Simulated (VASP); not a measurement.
# Hf (I4/mmm) in VASP: notebook, part 2 of 2

VASP 6.6.1. The steps go on from the part before.

## (3) Electric field gradients, PBE (z stretched by -4 % at fixed volume)

The input, INCAR:

```
PREC = Accurate ; ENCUT = 520
EDIFF = 1E-8 ; ISMEAR = -1
SIGMA = 0.08 ; LREAL = F
LASPH = T ; NELM = 60
ALGO = Normal ; ISIF = 2
LWAVE = F ; LCHARG = F
GGA = PE ; LEFG = T
NBANDS = 11
```

The input, KPOINTS:

```
regular mesh
0
Gamma
  16 16 16
```

The input, POSCAR:

```
Hf
1.0
   -1.8101717303      1.8101717303      1.7026548810
    1.8101717303     -1.8101717303      1.7026548810
    1.8101717303      1.8101717303     -1.7026548810
Hf
1
Direct
    0.0000000000      0.0000000000      0.0000000000
```

Potentials or basis: VASP PAW PBE potentials, release 64 (Hf_pv).

Launch:

```sh
cat potpaw_PBE.64/Hf_pv/POTCAR > POTCAR
mpirun -np 1 vasp_std > vasp.out
```

OUTCAR:

```text
PREC = Accurate
   ENCUT = 520
   EDIFF = 1E-8
   ISMEAR = -1
   LREAL = F
   LASPH = T
   NELM = 60
   ISIF = 2
   GGA = PE

 ion  position               nearest neighbor table
   1  0.000  0.000  0.000-

  LATTYP: Found a body centered tetragonal cell.
 ALAT       =     3.6203434606
 C/A-ratio  =     0.9406040612

  Lattice vectors:

 A1 = (  -1.8101717303,   1.8101717303,   1.7026548810)
 A2 = (   1.8101717303,  -1.8101717303,   1.7026548810)
 A3 = (   1.8101717303,   1.8101717303,  -1.7026548810)

Analysis of symmetry for initial positions (statically):
=====================================================================
 Subroutine PRICEL returns:
 Original cell was already a primitive cell.

 Routine SETGRP: Setting up the symmetry group for a
 body centered tetragonal supercell.

 Subroutine GETGRP returns: Found 16 space group operations
 (whereof 16 operations were pure point group operations)
 out of a pool of 16 trial point group operations.

The static configuration has the point symmetry D_4h.

Analysis of symmetry for dynamics (positions and initial velocities):
=====================================================================
 Subroutine PRICEL returns:
 Original cell was already a primitive cell.

 Routine SETGRP: Setting up the symmetry group for a
 body centered tetragonal supercell.

 Subroutine GETGRP returns: Found 16 space group operations
 (whereof 16 operations were pure point group operations)
 out of a pool of 16 trial point group operations.

The dynamic configuration has the point symmetry D_4h.

 Subroutine INISYM returns: Found 16 space group operations
 (whereof 16 operations are pure point group operations),
[... 161 lines left out ...]
     10      17.5861      0.00000
     11      17.5861      0.00000
[... 309 lines left out ...]
 k-point    24 :      -0.0625    0.0625    0.0000
  band No.  band energies     occupation
      1     -25.2717      2.00000
      2     -25.2402      2.00000
      3     -25.2372      2.00000
      4      -2.3135      2.00000
      5       5.6645      0.00000
      6       6.3016      0.00000
      7       6.5274      0.00000
      8       8.2355      0.00000
      9       9.3400      0.00000
     10      17.7328      0.00000
     11      17.8619      0.00000

 [... further k-points ...]

------------------------ aborting loop because EDIFF is reached ----------------------------------------

  FORCE on cell =-STRESS in cart. coord.  units (eV):
  Direction    XX          YY          ZZ          XY          YZ          ZX
  --------------------------------------------------------------------------------------
  -------------------------------------------------------------------------------------
  Total        0.1221481      0.1221481     -0.3234287      0.0000000     -0.0000000      0.0000000
  in kB        8.7694279      8.7694279    -23.2200420      0.0000000     -0.0000000      0.0000000
  external PRESSURE =      -1.8937287 kB  Pullay stress =       0.0000000 kB

 VOLUME and BASIS-vectors are now :
 -----------------------------------------------------------------------------
  energy-cutoff  :      520.00
  volume of cell :       22.32
      direct lattice vectors                 reciprocal lattice vectors
    -1.810171730  1.810171730  1.702654881     0.000000000  0.276216887  0.293659041
     1.810171730 -1.810171730  1.702654881     0.276216887  0.000000000  0.293659041
     1.810171730  1.810171730 -1.702654881     0.276216887  0.276216887  0.000000000

 POSITION                                       TOTAL-FORCE (eV/Angst)
 -----------------------------------------------------------------------------------
      0.00000      0.00000      0.00000         0.000000      0.000000      0.000000
 -----------------------------------------------------------------------------------
    total drift:                               -0.000000      0.000000     -0.000000

  FREE ENERGIE OF THE ION-ELECTRON SYSTEM (eV)
  ---------------------------------------------------
  free  energy   TOTEN  =        -9.7722067702 eV

  energy  without entropy=       -9.7316219043  energy(sigma->0) =       -9.75191434

 Electric field gradients (V/A^2)
---------------------------------------------------------------------
 ion       V_xx      V_yy      V_zz      V_xy      V_xz      V_yz
---------------------------------------------------------------------
   1      -4.276    -4.276     8.552    -0.000    -0.000    -0.000
---------------------------------------------------------------------

 Electric field gradients after diagonalization (V/A^2)
 (convention: |V_zz| > |V_xx| > |V_yy|)
----------------------------------------------------------------------
 ion       V_xx      V_yy      V_zz     asymmetry (V_yy - V_xx)/ V_zz
----------------------------------------------------------------------
   1      -4.277    -4.276     8.552       0.000
----------------------------------------------------------------------

           NMR quadrupolar parameters

 Cq : quadrupolar parameter    Cq=e*Q*V_zz/h
 eta: asymmetry parameters     (V_yy - V_xx)/ V_zz
 Q  : nuclear electric quadrupole moment in mb (millibarn)
----------------------------------------------------------------------
 ion       Cq(MHz)       eta       Q (mb)
----------------------------------------------------------------------
   1       0.021       0.000       1.000
----------------------------------------------------------------------
```

OSZICAR:

```text
N       E                     dE             d eps       ncg     rms          rms(c)
DAV:   1     0.130800186887E+02    0.13080E+02   -0.56876E+03  7718   0.840E+02
DAV:   2    -0.965322087543E+01   -0.22733E+02   -0.22004E+02  9584   0.155E+02
DAV:   3    -0.101123553092E+02   -0.45913E+00   -0.45453E+00  9589   0.151E+01
DAV:   4    -0.101141397395E+02   -0.17844E-02   -0.17840E-02  8737   0.114E+00
DAV:   5    -0.101141494702E+02   -0.97307E-05   -0.97304E-05  9630   0.743E-02    0.451E+01
DAV:   6    -0.985868239039E+01    0.25547E+00   -0.21668E-01  8560   0.346E+00    0.263E+01
DAV:   7    -0.977608463995E+01    0.82598E-01   -0.30467E-01  8758   0.398E+00    0.114E+00
DAV:   8    -0.977217954236E+01    0.39051E-02   -0.20784E-02  8521   0.104E+00    0.146E-01
DAV:   9    -0.977220273733E+01   -0.23195E-04   -0.28525E-04  9986   0.149E-01    0.494E-02
DAV:  10    -0.977220686285E+01   -0.41255E-05   -0.20384E-05  8941   0.357E-02    0.278E-02
DAV:  11    -0.977220683394E+01    0.28912E-07   -0.26029E-06  9239   0.121E-02    0.212E-03
DAV:  12    -0.977220682325E+01    0.10697E-07   -0.38107E-08  9157   0.188E-03    0.260E-03
DAV:  13    -0.977220676508E+01    0.58167E-07   -0.87929E-10  5562   0.267E-04    0.641E-05
DAV:  14    -0.977220677021E+01   -0.51325E-08   -0.10591E-10  4901   0.954E-05
   1 F= -.97722068E+01 E0= -.97519143E+01  d E =-.405849E-01
```

stdout:

```text
POSCAR found type information on POSCAR Hf
 POSCAR found :  1 types and       1 ions
 scaLAPACK will be used
 LDA part: xc-table for (Slater+PW92), standard interpolation
 POSCAR, INCAR and KPOINTS ok, starting setup
 FFT: planning ... GRIDC
 FFT: planning ... GRID_SOFT
 FFT: planning ... GRID
 WAVECAR not read
 entering main loop
ion   1
```

Wall time 91 s (1 thread of Intel Xeon 6975P-C, shared host); peak memory 0.21 GiB.

What came out:

* Free energy: -9.7722 eV
* Pressure: -0.2 GPa
* Band gap on the k mesh: zero (band 5 reaches 5.99 eV, above the bottom of band 6 at 3.85 eV)

Stress tensor (GPa, compression positive):
```
 0.88  0.00  0.00
 0.00  0.88  0.00
 0.00  0.00 -2.32
```

Electric field gradients, principal values (V/Å²):
```csv
atom,least,middle,greatest (by size)
1 Hf,-4.276,-4.277,8.552
```

Caveat: without QUAD_EFG the Cq values of the log hold for a quadrupole moment of 1 mb, not for the nuclei; spin-orbit coupling is left out, which moves the levels of the heavy elements.
